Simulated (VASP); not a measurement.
A run of VASP 6.6.1:

Contents of INCAR:

```
  PREC = Accurate
  ENCUT = 400
  EDIFF = 1E-6
  ISMEAR = 0
  SIGMA = 0.02
  LREAL = F
  LASPH = T
  NELM = 200
  ALGO = Normal
  ISIF = 2
  LWAVE = F
  LCHARG = T
  LDIPOL = T
  IDIPOL = 3
  DIPOL = 0.5 0.5 0.500
  GGA = PE
  IVDW = 12
  LELF = T
  LVHAR = T
  LVACPOTAV = T
  NBANDS = 19
  GGA_COMPAT = F
  LMAXMIX = 6
  NELMDL = -8
```

Contents of KPOINTS:

```
Automatic mesh
0
Gamma
  6 6 1
```

File POSCAR:

```
LaSeBr
1.0
    4.4397838417      0.0000000000      0.0000000000
   -2.2198919208      3.8449655942      0.0000000000
    0.0000000000      0.0000000000     32.0000000000
La Se Br
1 1 1
Direct
    0.0000000000      0.0000000000      0.5048775463
    0.3333333333      0.6666666667      0.5464721117
    0.6666666667      0.3333333333      0.4486503420
```

Potentials or basis: VASP PAW PBE potentials, release 64 (La, Se, Br).

Run with:

```console
$ cat potpaw_PBE.64/La/POTCAR potpaw_PBE.64/Se/POTCAR potpaw_PBE.64/Br/POTCAR > POTCAR
$ mpirun -np 1 vasp_std > vasp.out
```

Hardware: 1 thread of Intel Xeon 8481C, on a shared host.

**Question.** Estimate the wall time of this run.

**Answer.** Run time: 2.5 min on 1 thread of Intel Xeon 8481C (shared host), peak memory 0.5 GiB. Counts: scf iterations 27, k points 7.
